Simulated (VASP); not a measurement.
# Zr4Si9 in VASP: further runs

Runs on Zr4Si9. Level: PBEsol. Tasks: single point.

Everything below comes from runs of VASP 6.6.1. Logs are shortened: lines on timing, memory, paths and dates and some standing lists are left out, and cuts for length are marked.

### 1 The cell of the first run

The cell holds a slab with vacuum, 26 atoms: a = 3.657 Å, b = 7.511 Å, c = 29.635 Å, α = 90.00°, β = 90.00°, γ = 90.00°.

### 2 Single point, PBEsol

INCAR

```
PREC     = Accurate       # precision mode
ENCUT    = 520            # plane-wave cutoff, eV
EDIFF    = 1E-6           # SCF threshold, eV
ISMEAR   = 0              # smearing method
SIGMA    = 0.1            # smearing width, eV
LREAL    = Auto         
LASPH    = T              # aspherical terms in the spheres
NELM     = 80             # most SCF steps
ALGO     = Normal         # electronic algorithm
ISIF     = 2              # what is computed and relaxed
LWAVE    = F              # write WAVECAR
LCHARG   = F              # write CHGCAR
LDIPOL   = T            
IDIPOL   = 3            
DIPOL    = 0.5 0.5 0.500
GGA      = PS             # functional
NBANDS   = 103            # bands
KPAR     = 4
```

KPOINTS

```
Automatic mesh
0
Gamma
  10 5 1
```

POSCAR

```
Zr4Si9
1.0
    3.6567655758      0.0000000000      0.0000000000
    0.0000000000      7.5110806268      0.0000000000
    0.0000000000      0.0000000000     29.6351096994
Si Zr
18 8
Direct
    0.2500000000      0.8387151259      0.2530781926
    0.7500000000      0.0416371110      0.2660517080
    0.2500000000      0.4098283310      0.2895914663
    0.7500000000      0.3508761428      0.3497559592
    0.2500000000      0.7190673628      0.3732957174
    0.7500000000      0.9219893479      0.3862692329
    0.2500000000      0.2901805679      0.4098089912
    0.7500000000      0.2312283796      0.4699734840
    0.2500000000      0.5994195997      0.4935132423
    0.7500000000      0.8023415848      0.5064867577
    0.2500000000      0.1705328048      0.5300265160
    0.7500000000      0.1115806165      0.5901910088
    0.2500000000      0.4797718366      0.6137307671
    0.7500000000      0.6826938216      0.6267042826
    0.2500000000      0.0508850417      0.6502440408
    0.7500000000      0.9919328534      0.7104085337
    0.2500000000      0.3601240735      0.7339482920
    0.7500000000      0.5630460585      0.7469218074
    0.7500000000      0.6834466431      0.3070848463
    0.2500000000      0.0772578307      0.3322625791
    0.7500000000      0.5637988800      0.4273023712
    0.2500000000      0.9576100676      0.4524801040
    0.7500000000      0.4441511169      0.5475198960
    0.2500000000      0.8379623045      0.5726976288
    0.7500000000      0.3245033537      0.6677374209
    0.2500000000      0.7183145414      0.6929151537
```

Potentials or basis: VASP PAW PBE potentials, release 64 (Si, Zr_sv).

On the command line:

```bash
$ cat potpaw_PBE.64/Si/POTCAR potpaw_PBE.64/Zr_sv/POTCAR > POTCAR
$ mpirun -np 4 vasp_std > vasp.out
```

OUTCAR:

```text
PREC = Accurate
   ENCUT = 520
   EDIFF = 1E-6
   ISMEAR = 0
   LREAL = Auto
   LASPH = T
   NELM = 80
   ISIF = 2
   GGA = PS

 ion  position               nearest neighbor table
   1  0.250  0.839  0.253-   2 2.41   2 2.41  19 2.70  19 2.70  20 2.95
   2  0.750  0.042  0.266-   1 2.41   1 2.41  20 2.70  20 2.70  19 2.95
   3  0.250  0.410  0.290-   4 2.59   4 2.59  19 2.80  19 2.80  20 2.80
   4  0.750  0.351  0.350-   7 2.59   7 2.59   3 2.59   3 2.59  20 2.80  20 2.80  21 2.80  19 2.80

   5  0.250  0.719  0.373-   6 2.41   6 2.41  19 2.70  19 2.70  21 2.70  21 2.70  20 2.95  22 2.95
[... 21 lines left out ...]
  16  0.750  0.992  0.710-  15 2.59  15 2.59  26 2.80  26 2.80  25 2.80
  17  0.250  0.360  0.734-  18 2.41  18 2.41  25 2.70  25 2.70  26 2.95
  18  0.750  0.563  0.747-  17 2.41  17 2.41  26 2.70  26 2.70  25 2.95
  19  0.750  0.683  0.307-   1 2.70   1 2.70   5 2.70   5 2.70   3 2.80   3 2.80   4 2.80   2 2.95
                             6 2.95  20 3.56  20 3.56  21 3.67
  20  0.250  0.077  0.332-   2 2.70   2 2.70   6 2.70   6 2.70   4 2.80   4 2.80   3 2.80   7 2.80
                             1 2.95   5 2.95  19 3.56  19 3.56  22 3.67
  21  0.750  0.564  0.427-   9 2.70   9 2.70   5 2.70   5 2.70   7 2.80   7 2.80   4 2.80   8 2.80
                            10 2.95   6 2.95  22 3.56  22 3.56  23 3.67  19 3.67
  22  0.250  0.958  0.452-  10 2.70  10 2.70   6 2.70   6 2.70   8 2.80   8 2.80   7 2.80  11 2.80
                             9 2.95   5 2.95  21 3.56  21 3.56  24 3.67  20 3.67
  23  0.750  0.444  0.548-   9 2.70   9 2.70  13 2.70  13 2.70  11 2.80  11 2.80   8 2.80  12 2.80
                            10 2.95  14 2.95  24 3.56  24 3.56  21 3.67  25 3.67
  24  0.250  0.838  0.573-  10 2.70  10 2.70  14 2.70  14 2.70  12 2.80  12 2.80  11 2.80  15 2.80
                             9 2.95  13 2.95  23 3.56  23 3.56  22 3.67  26 3.67
  25  0.750  0.325  0.668-  17 2.70  17 2.70  13 2.70  13 2.70  15 2.80  15 2.80  16 2.80  12 2.80
                            18 2.95  14 2.95  26 3.56  26 3.56  23 3.67
  26  0.250  0.718  0.693-  18 2.70  18 2.70  14 2.70  14 2.70  16 2.80  16 2.80  15 2.80  17 2.95
                            13 2.95  25 3.56  25 3.56  24 3.67

  LATTYP: Found a simple orthorhombic cell.
 ALAT       =     3.6567655758
 B/A-ratio  =     2.0540230078
 C/A-ratio  =     8.1041863595

  Lattice vectors:

 A1 = (   3.6567655758,   0.0000000000,   0.0000000000)
 A2 = (   0.0000000000,   7.5110806268,   0.0000000000)
 A3 = (   0.0000000000,   0.0000000000,  29.6351096994)

Analysis of symmetry for initial positions (statically):
=====================================================================
 Subroutine PRICEL returns:
 Original cell was already a primitive cell.

 Routine SETGRP: Setting up the symmetry group for a
 simple orthorhombic supercell.

 Subroutine GETGRP returns: Found  4 space group operations
 (whereof  1 operations were pure point group operations)
 out of a pool of  8 trial point group operations.

The static configuration has the point symmetry C_1 .
 The point group associated with its full space group is C_2h.

Analysis of symmetry for dynamics (positions and initial velocities):
=====================================================================
 Subroutine PRICEL returns:
 Original cell was already a primitive cell.

 Routine SETGRP: Setting up the symmetry group for a
 simple orthorhombic supercell.

 Subroutine GETGRP returns: Found  4 space group operations
 (whereof  1 operations were pure point group operations)
 out of a pool of  8 trial point group operations.

The dynamic configuration has the point symmetry C_1 .
 The point group associated with its full space group is C_2h.

 Subroutine INISYM returns: Found  4 space group operations
 (whereof  1 operations are pure point group operations),
 and found     1 'primitive' translations

----------------------------------------------------------------------------------------

                                     Primitive cell

  volume of cell :     813.9657

  direct lattice vectors                    reciprocal lattice vectors
     3.656765576  0.000000000  0.000000000     0.273465712  0.000000000  0.000000000
     0.000000000  7.511080627  0.000000000     0.000000000  0.133136635  0.000000000
     0.000000000  0.000000000 29.635109699     0.000000000  0.000000000  0.033743759

  length of vectors
     3.656765576  7.511080627 29.635109699     0.273465712  0.133136635  0.033743759

  position of ions in fractional coordinates (direct lattice)
[... 70 lines left out ...]

  Length of vectors
     0.027346571  0.026627327  0.033743759

  Shift w.r.t. Gamma in fractional coordinates (k-lattice)
     0.000000000  0.000000000  0.000000000

 Subroutine IBZKPT returns following result:
 ===========================================

 Found     18 irreducible k-points:

 Following reciprocal coordinates:
            Coordinates               Weight
  0.000000  0.000000  0.000000      1.000000
  0.100000  0.000000  0.000000      2.000000
  0.200000  0.000000  0.000000      2.000000
  0.300000  0.000000  0.000000      2.000000
  0.400000  0.000000  0.000000      2.000000
  0.500000  0.000000  0.000000      1.000000
[... 10 lines left out ...]
  0.400000  0.400000  0.000000      4.000000
  0.500000  0.400000  0.000000      2.000000
   k-points           NKPTS =     18   k-points in BZ     NKDIM =     18   number of bands    NBANDS=    103
   number of dos      NEDOS =    301   number of ions     NIONS =     26
   total plane-waves  NPLWV = 351232
   dimension x,y,z NGX =    28 NGY =   56 NGZ =  224
   dimension x,y,z NGXF=    56 NGYF=  112 NGZF=  448
   ions per type =              18   8
   NGX,Y,Z   is equivalent  to a cutoff of  12.73, 12.39, 12.57 a.u.
   NGXF,Y,Z  is equivalent  to a cutoff of  25.46, 24.79, 25.13 a.u.
 SYSTEM =  unknown system
   PREC   = accura    normal or accurate (medium, high low for compatibility)
   ISTART =      0    job   : 0-new  1-cont  2-samecut
   ICHARG =      2    charge: 1-file 2-atom 10-const
   ISPIN  =      1    spin polarized calculation?
   LNONCOLLINEAR =      F non collinear calculations
   LSORBIT =      F    spin-orbit coupling
   LASPH  =      T    aspherical Exc in radial PAW
   ENCUT  =  520.0 eV  38.22 Ry    6.18 a.u.   6.80 13.97 55.10*2*pi/ulx,y,z
   NELM   =     80;   NELMIN=  2; NELMDL= -5     # of ELM steps
   EDIFF  = 0.1E-05   stopping-criterion for ELM
   LREAL  =      T    real-space projection
   EDIFFG = 0.1E-04   stopping-criterion for IOM
   NSW    =      0    number of steps for IOM
   IBRION =     -1    ionic relax: 0-MD 1-quasi-New 2-CG
   NFREE  =      0    steps in history (QN), initial steepest desc. (CG)
   ISIF   =      2    stress and relaxation
   ISYM   =      2    0-nonsym 1-usesym 2-fastsym
   POTIM  = 0.5000    time-step for ionic-motion
   TEBEG  =    0.0;   TEEND  =   0.0 temperature during run
   PSTRESS=    0.0 pullay stress
   NELECT =     168.0000    total number of electrons
   NUPDOWN=      -1.0000    fix difference up-down
   EMIN   =  10.00;   EMAX   =-10.00  energy-range for DOS
   EFERMI =   0.00;   METHOD = LEGACY
   ISMEAR =     0;   SIGMA  =   0.10  broadening in eV -4-tet -1-fermi 0-gaus
   EFERMI_NEDOS =   21; number of points for ismear=-14 and -15
   IALGO  =     38    algorithm
   IMIX   =      4    mixing-type and parameters
     AMIX     =   0.40;   BMIX     =  1.00
     AMIX_MAG =   1.60;   BMIX_MAG =  1.00
  volume/ion in A,a.u.               =      31.31       211.27
  Fermi-wavevector in a.u.,A,eV,Ry     =   0.967481  1.828274 12.735325  0.936020
  Thomas-Fermi vector in A             =   2.097371
   LORBIT       =      0    0 simple, 1 ext, 2 COOP (PROOUT), +10 PAW based schemes
   GGA     = PS    functional components
   LHFCALC =     F    Hartree Fock is set to
   AEXX    =    0.0000 exact exchange contribution
   IVDW    =     0    specifies the selected vdW correction
   LEPSILON=     F    determine dielectric tensor
   LRPA    =     F    only Hartree local field effects (RPA)
 non-spin polarized calculation
 Gauss-broadening in eV      SIGMA  =   0.10
  energy-cutoff  :      520.00
  volume of cell :      813.97
 maximum number of plane-waves:     21982
 NGX is ok and might be reduce to    28

 dipolmoment           0.000000      0.000000     -0.000000 electrons x Angstroem

 number of electron     167.9999998 magnetization

 dipolmoment           0.000000      0.000000      0.000000 electrons x Angstroem

 Free energy of the ion-electron system (eV)
  ---------------------------------------------------
  ext. energy  EPLUGINS =         0.00000000
  ---------------------------------------------------
  free energy    TOTEN  =      -187.69990707 eV

  energy without entropy =     -187.65309104  energy(sigma->0) =     -187.67649905

 E-fermi :   2.7602     XC(G=0):  -6.5878

 val. band max:        2.7587987327   @ k =   0.3000   0.4000   0.0000
 cond. band min:       2.7665642264   @ k =   0.4000   0.4000   0.0000
 fundamental gap:      0.0077654938
 Fermi energy:         2.7601555468

 k-point     1 :       0.0000    0.0000    0.0000
  band No.  band energies     occupation
      1     -45.6936      2.00000
      2     -45.6936      2.00000
      3     -45.6251      2.00000
      4     -45.6226      2.00000
      5     -45.5884      2.00000
      6     -45.5863      2.00000
[... 1771 lines left out ...]
     95       5.2479      0.00000
     96       5.2479      0.00000
 [bands above 96 left out]

------------------------ aborting loop because EDIFF is reached ----------------------------------------

 vacuum level on the upper side and lower side of the slab       (xc-potential included)        -0.090        -0.090

  FORCE on cell =-STRESS in cart. coord.  units (eV):
  Direction    XX          YY          ZZ          XY          YZ          ZX
  --------------------------------------------------------------------------------------
  -------------------------------------------------------------------------------------
  Total       -4.9792394     -3.7555844      2.7793678      0.0000000     -1.9313533      0.0000000
  in kB       -9.8009350     -7.3923415      5.4707960      0.0000000     -3.8015984      0.0000000
  external PRESSURE =      -3.9074935 kB  Pullay stress =       0.0000000 kB

 VOLUME and BASIS-vectors are now :
 -----------------------------------------------------------------------------
  energy-cutoff  :      520.00
  volume of cell :      813.97
      direct lattice vectors                 reciprocal lattice vectors
     3.656765576  0.000000000  0.000000000     0.273465712  0.000000000  0.000000000
     0.000000000  7.511080627  0.000000000     0.000000000  0.133136635  0.000000000
     0.000000000  0.000000000 29.635109699     0.000000000  0.000000000  0.033743759

 POSITION                                       TOTAL-FORCE (eV/Angst)
 -----------------------------------------------------------------------------------
      0.91419      6.29966      7.50000         0.000000      1.263684     -0.381209
      2.74257      0.31274      7.88447        -0.000000     -0.405571     -0.821353
      0.91419      3.07825      8.58207        -0.000000     -0.489802      0.720496
      2.74257      2.63546     10.36506         0.000000      0.195532     -0.569668
      0.91419      5.40097     11.06266         0.000000     -0.109210     -0.288199
      2.74257      6.92514     11.44713         0.000000     -0.036002     -0.208026
[... 18 lines left out ...]
      2.74257      2.43737     19.78847         0.000000      0.338581     -0.400591
      0.91419      5.39532     20.53462         0.000000      0.238105     -0.738288
 -----------------------------------------------------------------------------------
    total drift:                                0.000000     -0.000004      0.000000

  FREE ENERGIE OF THE ION-ELECTRON SYSTEM (eV)
  ---------------------------------------------------
  free  energy   TOTEN  =      -187.6999070676 eV

  energy  without entropy=     -187.6530910397  energy(sigma->0) =     -187.67649905

 vacuum level on the upper side and lower side of the slab         7.685         7.685
```

It took 12 min on 4 MPI ranks of Intel Xeon 6975P-C (Granite Rapids), shared host; peak memory 1.3 GiB.

What came out:

* Free energy: -187.6999 eV
* Largest force: 1.320 eV/Å
* Band gap on the k mesh: zero (bands 84 and 85 overlap by 0.63 eV)

Forces on the atoms (eV/Å):
```
Si   0.000  1.264 -0.381
Si   0.000 -0.406 -0.821
Si   0.000 -0.490  0.720
Si   0.000  0.196 -0.570
Si   0.000 -0.109 -0.288
Si   0.000 -0.036 -0.208
Si   0.000  0.048  0.007
Si   0.000  0.016 -0.034
Si   0.000  0.056 -0.049
Si   0.000 -0.056  0.049
Si   0.000 -0.016  0.034
Si   0.000 -0.048 -0.007
Si   0.000  0.036  0.208
Si   0.000  0.109  0.288
Si   0.000 -0.196  0.570
Si   0.000  0.490 -0.720
Si   0.000  0.406  0.821
Si   0.000 -1.264  0.381
Zr   0.000 -0.238  0.738
Zr   0.000 -0.339  0.401
Zr   0.000  0.114  0.346
Zr   0.000 -0.070 -0.052
Zr   0.000  0.070  0.052
Zr   0.000 -0.114 -0.346
Zr   0.000  0.339 -0.401
Zr   0.000  0.238 -0.738
```

Caveat: the PAW data sets were made with another functional, which shifts forces and pressure a little.

### 3 Single point, PBEsol

INCAR

```
SYSTEM = Zr4Si9
ALGO = Normal ; DIPOL = 0.5 0.5 0.500
EDIFF = 1E-7 ; ENCUT = 520
GGA = PS ; IDIPOL = 3
ISIF = 2 ; ISMEAR = 0
KPAR = 4 ; LASPH = .TRUE.
LCHARG = .FALSE. ; LDIPOL = .TRUE.
LREAL = Auto ; LWAVE = .FALSE.
NBANDS = 103 ; NELM = 80
PREC = Accurate ; SIGMA = 0.1
```

KPOINTS

```
k-points
0
G
  10 5 1
  0 0 0
```

POSCAR

```
Zr4Si9
1.0
    3.6567655758      0.0000000000      0.0000000000
    0.0000000000      7.5110806268      0.0000000000
    0.0000000000      0.0000000000     29.6351096994
Si Zr
18 8
Direct
    0.2500000000      0.8826574884      0.2510322628
    0.7500000000      0.0733256026      0.2618831423
    0.2500000000      0.4029404956      0.2931193511
    0.7500000000      0.3529949882      0.3483497945
    0.2500000000      0.7061627041      0.3707396110
    0.7500000000      0.9107132974      0.3850799359
    0.2500000000      0.2909527143      0.4105631543
    0.7500000000      0.2310156965      0.4698205444
    0.2500000000      0.5994483625      0.4936330372
    0.7500000000      0.8023128465      0.5063669649
    0.2500000000      0.1707455571      0.5301794660
    0.7500000000      0.1108085166      0.5894368366
    0.2500000000      0.4910478694      0.6149200445
    0.7500000000      0.6955984061      0.6292603730
    0.2500000000      0.0487662169      0.6516502165
    0.7500000000      0.9988208399      0.7068806710
    0.2500000000      0.3284353779      0.7381168506
    0.7500000000      0.5191035303      0.7489677550
    0.7500000000      0.6884668002      0.3049016956
    0.2500000000      0.0747663408      0.3341357957
    0.7500000000      0.5648673154      0.4277926092
    0.2500000000      0.9560221200      0.4517339878
    0.7500000000      0.4457391586      0.5482660089
    0.2500000000      0.8368938683      0.5722073846
    0.7500000000      0.3269948631      0.6658641941
    0.2500000000      0.7132944215      0.6950983123
```

Potentials or basis: VASP PAW PBE potentials, release 64 (Si, Zr_sv).

On the command line:

```bash
$ cat potpaw_PBE.64/Si/POTCAR potpaw_PBE.64/Zr_sv/POTCAR > POTCAR
$ mpirun -np 4 vasp_std > vasp.out
```

It took 17 min on 4 MPI ranks of Intel Xeon 6975P-C (Granite Rapids), shared host; peak memory 1.3 GiB.

The run converged. Its results:

| Item | Value |
| --- | --- |
| Free energy | -188.3122 eV |
| Largest force | 0.019 eV/Å |
| Band gap on the k mesh | zero (bands 84 and 85 overlap by 0.78 eV) |

Forces in eV/Å, atoms in the order of the input:
```
Si   0.000 -0.003 -0.018
Si   0.000  0.006 -0.013
Si   0.000  0.002 -0.016
Si   0.000 -0.005  0.004
Si   0.000  0.009  0.008
Si   0.000  0.002  0.007
Si   0.000 -0.002  0.001
Si   0.000  0.002  0.004
Si   0.000  0.002  0.001
Si   0.000 -0.002 -0.001
Si   0.000 -0.002 -0.004
Si   0.000  0.002 -0.001
Si   0.000 -0.002 -0.007
Si   0.000 -0.009 -0.008
Si   0.000  0.005 -0.004
Si   0.000 -0.002  0.016
Si   0.000 -0.006  0.013
Si   0.000  0.003  0.018
Zr   0.000 -0.003 -0.013
Zr   0.000 -0.004  0.008
Zr   0.000 -0.004 -0.002
Zr   0.000  0.000 -0.004
Zr   0.000  0.000  0.004
Zr   0.000  0.004  0.002
Zr   0.000  0.004 -0.008
Zr   0.000  0.003  0.013
```

Levels at points of the mesh, in eV from the Fermi level:
```
           k point  band 82  band 83  band 84  band 85  band 86  band 87
(0.00, 0.00, 0.00)    -0.38    -0.23     0.53     0.56     0.64     0.79
(0.50, 0.00, 0.00)    -0.76    -0.56    -0.56     0.33     0.33     0.54
```

Caveat: the PAW data sets were made with another functional, which shifts forces and pressure a little.

The gap in the log of VASP goes by the Fermi energy; the results here count the filled bands.